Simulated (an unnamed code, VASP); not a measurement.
Two plane-wave programs on MgO2

```
Mg O
1.0
     1.65290    0.95430    3.38916
    -1.65290    0.95430    3.38916
     0.00000   -1.90861    3.38916
Mg O
1 2
Direct
  0.00000 0.00000 0.00000
  0.42879 0.42879 0.42879
  0.57121 0.57121 0.57121
```

Change from the starting cell: strain +0.030 along x and y, -0.030 along z, atoms carried along.

Alike in both runs: task single point; functional r2SCAN; k mesh 12 × 12 × 12; occupations gaussian, width 0.05 eV; no spin polarisation.

|  | VASP | unnamed code |
| --- | --- | --- |
| version | VASP 6.6.1 | unnamed code |
| potentials or method | VASP PAW PBE potentials, release 64 (Mg_sv, O) | scalar-relativistic, plane waves, PAW |
| plane-wave cutoff (eV) | 920 | 500 |
| valence electrons in the cell | 22 | 22 |

VASP gave:

* gap on the k mesh at the Fermi level (eV): 3.56
* least direct gap on the mesh (eV): 3.62
* pressure (GPa): -4.4
* traceless stress, the component that is largest in VASP (GPa): 14.72
* rms of the force components (eV/Å): 0.628

Estimate the unnamed code's values.

gap on the k mesh at the Fermi level (eV): 3.57; least direct gap on the mesh (eV): 3.64; pressure (GPa): -5.2; traceless stress, the component that is largest in VASP (GPa): 13.46; rms of the force components (eV/Å): 0.512.

VASP's potentials were made for PBE, not for r2SCAN. Atom by atom the forces differ by 0.116 eV/Å (rms over components).

How long it took:

- unnamed code: 6 s of wall time on 1 thread of an Intel Xeon 6975P-C (Granite Rapids), started by `dft run input.yaml --threads 1 --pin off --max-ram 2560MiB --backend cpu --events-out ev --progress --plain --runs-dir out`.

Each time is that of a single run on a shared host, so it is rough. A run may also have computed things that aren't shown. The unnamed code was a development build. These times show the scale of the cost.
